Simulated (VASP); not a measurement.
Cu3N:

```
CELL_PARAMETERS angstrom
3.83221 0.00000 0.00000
0.00000 3.83221 0.00000
0.00000 0.00000 3.83221
ATOMIC_POSITIONS crystal
Cu 0.00000 0.00000 0.50000
Cu 0.00000 0.50000 0.00000
Cu 0.50000 0.00000 0.00000
N 0.00000 0.00000 0.00000
```

This cell differs from its parent crystal: volume scaled by 1.02.

Base run:

- Program: VASP 6.6.1
- Functional: PBEsol
- Potentials or basis: VASP PAW PBE potentials, release 64 (Cu, N)
- Cutoff: 600 eV
- k mesh: 7 × 7 × 7
- Occupations: fermi-dirac, width 0.05 eV
- Spin: no spin polarisation

Its results: band gap on the k mesh 0.98 eV, indirect (least direct gap 1.37 eV); pressure -5.7 GPa.

Question: The run is repeated on the same cell with these changes: functional from PBEsol to PBE. What comes out?

Answer: Band gap on the k mesh 1.02 eV, indirect (least direct gap 1.41 eV); pressure 0.3 GPa.

PBE binds less tightly than PBEsol, so the same cell stands under more pressure.

Caveats: the PAW data sets were made with another functional, which shifts forces and pressure a little (some runs).

A k mesh can miss the band edges.

Wall times with 4 atoms in the input: PBE single point, 54 s; PBEsol single point, 68 s. They ran on one MPI rank of AMD EPYC 7R13. Launch command: `mpirun -np 1 vasp_std > vasp.out`. Each time covers all that its run computed. The hosts were shared, so the times are rough.
